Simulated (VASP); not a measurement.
**Fe: single point with r2SCAN**

The system is Fe.

```
Fe
1.0
    -2.77138    2.77035    1.18451
     2.77035   -2.77138    1.18451
     1.47918    1.47918   -1.18641
Fe
2
Direct
  0.99998 0.00002 0.00000
  0.75002 0.24998 0.50000
```

* Program: VASP 6.6.1
* Task: single point
* Functional: r2SCAN
* Potentials or basis: VASP PAW PBE potentials, release 64 (Fe)
* Cutoff: 520 eV
* k mesh: 17 × 17 × 17
* Occupations: fermi-dirac, width 0.1 eV
* Spin: no spin polarisation

```
Pressure               : 14.0 GPa
Band gap on the k mesh : zero (bands 8 and 9 overlap by 2.10 eV)
```

Stress tensor (GPa, compression positive):
```
14.02 -0.38  0.19
-0.38 14.02  0.19
 0.19  0.19 14.00
```

Levels at points of the mesh, in eV from the Fermi level:
```
           k point  band 6  band 7  band 8  band 9  band 10  band 11
(0.00, 0.00, 0.00)   -1.38   -1.11   -1.03   -0.02     0.06     0.13
```

It took 12 min on 1 thread of Intel(R) Xeon(R) 6975P-C (Granite Rapids) (shared host), peak memory 0.44 GiB.

Caveat: the cell stands under pressure; the PAW data sets were made with another functional, which shifts forces and pressure a little; the run has no spin polarisation. Spin polarisation is off, so any magnetic state and its effect on volume and gap are missing.
